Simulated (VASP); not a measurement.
A run of VASP 6.6.1 is set up as follows.

The input INCAR:

```
ALGO = Normal
EDIFF = 1E-6
ENCUT = 600
GGA = PS
GGA_COMPAT = False
ISIF = 2
ISMEAR = 0
ISPIN = 2
IVDW = 12
LASPH = True
LCHARG = False
LMAXMIX = 4
LORBIT = 11
LREAL = False
LWAVE = False
MAGMOM = 0 0.05 0.05 -0.05
NBANDS = 29
NELM = 200
PREC = Accurate
SIGMA = 0.05
```

Contents of KPOINTS:

```
k-points
0
Gamma
  8 8 8
```

The input POSCAR:

```
SiNi3
1.0
    3.4722863152      0.0000000000      0.0000000000
    0.0000000000      3.4722863152      0.0000000000
    0.0000000000      0.0000000000      3.4722863152
Si Ni
1 3
Direct
    0.0000000000      0.0000000000      0.0000000000
    0.0000000000      0.5000000000      0.5000000000
    0.5000000000      0.0000000000      0.5000000000
    0.5000000000      0.5000000000      0.0000000000
```

Potentials or basis: VASP PAW PBE potentials, release 64 (Si, Ni).

Launch:

```console
$ cat potpaw_PBE.64/Si/POTCAR potpaw_PBE.64/Ni/POTCAR > POTCAR
$ mpirun -np 1 vasp_std > vasp.out
```

(1) Estimate the net moment.

(2) Estimate the pressure.

(3) What does it give for the band gap on the k mesh?

## Answers

(1) 0.00 μB per cell.

(2) -9.2 GPa.

(3) zero (filled and empty bands overlap).

Caveat: the cell stands under tension; the PAW data sets were made with another functional, which shifts forces and pressure a little.

Timing: the PBEsol+D3(BJ) single point behind this (4 atoms in its input) took 3.2 min on one MPI rank of virtual AMD Turin. The host was shared with other jobs.
